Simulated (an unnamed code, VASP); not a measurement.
# MoS2: VASP beside the unnamed code

The input INCAR:

```
SYSTEM = MoS2
  PREC = Accurate
  ENCUT = 400
  EDIFF = 1E-6
  ISMEAR = 0
  SIGMA = 0.04
  LREAL = .FALSE.
  LASPH = .TRUE.
  NELM = 120
  ALGO = Normal
  ISIF = 2
  LWAVE = .FALSE.
  LCHARG = .TRUE.
  LDIPOL = .TRUE.
  IDIPOL = 3
  DIPOL = 0.5 0.5 0.649
  GGA = PS
  IVDW = 13
  LELF = .TRUE.
  LVHAR = .TRUE.
  LVACPOTAV = .TRUE.
  NBANDS = 49
  GGA_COMPAT = .FALSE.
  NELMDL = -8
```

KPOINTS

```
regular mesh
0
G
  12 12 1
  0 0 0
```

POSCAR

```
MoS2
1.0
    0.0000000284      5.4129525108      0.0000000000
   -4.6877543980     -2.7064762308      0.0000000000
    0.0000000000      0.0000000000     26.6529741785
S Mo
6 3
Direct
    0.5000000000      0.5000000000      0.5869894006
    0.1666666667      0.8333333333      0.5855320070
    0.8333333333      0.1666666667      0.5939286040
    0.5000000000      0.5000000000      0.7086465473
    0.1666666667      0.8333333333      0.7077071311
    0.8333333333      0.1666666667      0.7089594447
    0.8301538427      0.8321244389      0.6502938700
    0.5019705962      0.1698461573      0.6502938700
    0.1678755611      0.4980294038      0.6502938700
```

Input for the unnamed code:

```yaml
crystal:
  lattice:
    - [2.84e-08, 5.4129525108, 0.0]
    - [-4.687754398, -2.7064762308, 0.0]
    - [0.0, 0.0, 26.6529741785]
  atoms:
    - { symbol: S, position: [0.5, 0.5, 0.5869894006] }
    - { symbol: S, position: [0.1666666667, 0.8333333333, 0.585532007] }
    - { symbol: S, position: [0.8333333333, 0.1666666667, 0.593928604] }
    - { symbol: Mo, position: [0.8301538427, 0.8321244389, 0.65029387] }
    - { symbol: Mo, position: [0.5019705962, 0.1698461573, 0.65029387] }
    - { symbol: Mo, position: [0.1678755611, 0.4980294038, 0.65029387] }
    - { symbol: S, position: [0.5, 0.5, 0.7086465473] }
    - { symbol: S, position: [0.1666666667, 0.8333333333, 0.7077071311] }
    - { symbol: S, position: [0.8333333333, 0.1666666667, 0.7089594447] }
basis:
  ecutwfc: 420
kpoints:
  mp_grid: { grid: [12, 12, 1] }
hamiltonian:
  xc: pbesol
  dispersion: d4
  pseudopotentials: { kind: paw, paw: { folder: soft_1 } }
scf:
  occupations: { method: gaussian, width: 0.04 }
  n_extra_bands: 9
  max_iter: 160
output:
  forces: true
  eigenvalues: true
efield:
  axis: 3
  dipole_correction: true
```

Alike in both runs: task single point; functional PBEsol; dispersion D4; k mesh 12 × 12 × 1; occupations gaussian, width 0.04 eV; no spin polarisation.

|  | VASP | unnamed code |
| --- | --- | --- |
| version | VASP 6.6.1 | unnamed code |
| potentials or method | VASP PAW PBE potentials, release 64 (S, Mo_sv), cutoff 400 eV | scalar-relativistic, plane waves, PAW |
| valence electrons in the cell | 78 | 78 |

The unnamed code gave:

* gap on the k mesh at the Fermi level (eV): 1.74
* least direct gap on the mesh (eV): 1.90
* rms of the force components (eV/Å): 0.705

What did VASP give for the same quantities?

gap on the k mesh at the Fermi level (eV): 1.75; least direct gap on the mesh (eV): 1.91; rms of the force components (eV/Å): 0.704.

VASP's potentials were made for PBE, not for PBEsol, and the unnamed code warns of the same on its side.

Cost of the runs:

|  | VASP | unnamed code |
| --- | --- | --- |
| wall time | not given | 36 s |
| run on | 1 core | 2 threads |
| processor | Intel Xeon 8259CL | AMD EPYC 7R13 (Zen 3) |
| launch command | `mpirun -np 1 vasp_std > vasp.out` | `dft run input.yaml --threads 2 --pin off --max-ram 32768MiB --backend cpu --events-out ev --progress --plain --runs-dir out` |

Each run was timed once on a shared host, so it is rough. A run may also have computed things that aren't shown. The unnamed code was a development build. These times show the scale of the cost.
